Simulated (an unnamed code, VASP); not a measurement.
# NbH8: VASP beside the unnamed code

```
CELL_PARAMETERS angstrom
-3.53979 3.53979 1.42511
3.53979 -3.53979 1.42511
3.53979 3.53979 -1.42511
ATOMIC_POSITIONS crystal
Nb 0.00000 0.00000 0.00000
H 0.36148 0.36148 0.72295
H 0.36148 0.63852 0.00000
H 0.63852 0.63852 0.27705
H 0.63852 0.36148 0.00000
H 0.00000 0.26114 0.26114
H 0.26114 0.00000 0.26114
H 0.00000 0.73886 0.73886
H 0.73886 0.00000 0.73886
```

Change from the starting cell: species swapped into the TiPt8 type (I4/mmm, No. 139).

Alike in both runs: functional PBE; k mesh 14 × 14 × 14; occupations gaussian, width 0.1 eV; no spin polarisation.

The unnamed code relaxed the structure, and its values are those at the end. VASP's run is a single point on that final structure, the one shown.

|  | VASP | unnamed code |
| --- | --- | --- |
| version | VASP 6.6.1 | unnamed code |
| potentials or method | VASP PAW PBE potentials, release 64 (Nb_sv, H) | scalar-relativistic, plane waves, PAW |
| plane-wave cutoff (eV) | 520 | 420 |
| valence electrons in the cell | 21 | 21 |

```tsv
	VASP	unnamed code	unnamed code less VASP
gap on the k mesh at the Fermi level (eV)	none	none	-
pressure (GPa)	-0.3	0.0	+0.32
```

A gap of «none» marks a metal or a gap that the smearing closes.

Cost of the runs:

- unnamed code: 239 s of wall time on 1 thread of an Arm Neoverse N1, started by `dft run input.yaml --threads 1 --pin off --max-ram 2560MiB --backend cpu --events-out ev --progress --plain --runs-dir out`.

Each run was timed once on a shared host, so it is rough. The unnamed code's time covers its whole relaxation, of 8 steps. The unnamed code was a development build.
